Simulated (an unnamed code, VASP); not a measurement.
# One calculation of Ta2C, two programs

Contents of INCAR:

```
SYSTEM = Ta2C
PREC = Accurate ; ENCUT = 520
EDIFF = 1E-7 ; ISMEAR = 0
SIGMA = 0.15 ; LREAL = .False.
LASPH = .True. ; NELM = 80
ALGO = Normal ; ISIF = 2
LWAVE = .False. ; LCHARG = .False.
GGA = PS ; NBANDS = 20
```

File KPOINTS:

```
Automatic mesh
0
Gamma
  18 18 10
  0 0 0
```

The input POSCAR:

```
Ta2C
1.0
    3.2500657396      0.0000000000      0.0000000000
   -1.6250328698      2.8146394945      0.0000000000
    0.0000000000      0.0000000000      4.6750262656
Ta C
2 1
Direct
    0.3333333333      0.6666666667      0.2528761934
    0.6666666667      0.3333333333      0.7471238066
    0.0000000000      0.0000000000      0.0000000000
```

Input for the unnamed code:

```yaml
crystal:
  lattice:
    - [3.2500657396, 0.0, 0.0]
    - [-1.6250328698, 2.8146394945, 0.0]
    - [0.0, 0.0, 4.6750262656]
  atoms:
    - { symbol: Ta, position: [0.3333333333, 0.6666666667, 0.2528761934] }
    - { symbol: Ta, position: [0.6666666667, 0.3333333333, 0.7471238066] }
    - { symbol: C, position: [0.0, 0.0, 0.0] }
basis:
  ecutwfc: 420
kpoints:
  mp_grid: { grid: [18, 18, 10] }
hamiltonian:
  xc: pbesol
scf:
  occupations: { method: gaussian, width: 0.15 }
output:
  forces: true
  stress: true
  eigenvalues: true
```

Change from the starting cell: strain +0.050 along x and y, -0.050 along z, atoms carried along.

Alike in both runs: task single point; functional PBEsol; k mesh 18 × 18 × 10; occupations gaussian, width 0.15 eV; no spin polarisation.

|  | VASP | unnamed code |
| --- | --- | --- |
| version | VASP 6.6.1 | unnamed code |
| potentials or method | VASP PAW PBE potentials, release 64 (Ta_pv, C) | scalar-relativistic, plane waves, PAW |
| plane-wave cutoff (eV) | 520 | 420 |
| valence electrons in the cell | 26 | 30 |

```csv
,VASP,unnamed code,unnamed code less VASP
gap on the k mesh at the Fermi level (eV),none,none,-
pressure (GPa),-10.1,-10.5,-0.40
"traceless stress, the component that is largest in VASP (GPa)",21.06,21.15,+0.094
rms of the force components (eV/Å),0.144,0.163,+0.0194
```

VASP's potentials were made for PBE, not for PBEsol. Atom by atom the forces differ by 0.019 eV/Å (rms over components). A gap of «none» marks a metal or a gap that the smearing closes. VASP's potentials hold 26 valence electrons a cell and the unnamed code's 30, so a difference there can come from the potentials and not from the codes.

Neither program's run includes spin-orbit coupling.

Run times:

- unnamed code: 1.7 s of wall time on 2 threads of an AMD EPYC 9R45 (Zen 5), started by `dft run input.yaml --threads 2 --pin off --max-ram 5120MiB --backend cpu --events-out ev --progress --plain --runs-dir out`.

Each time is that of a single run on a shared host, so it is rough. A run may also have computed things that aren't shown. The unnamed code was a development build. These times show the scale of the cost.
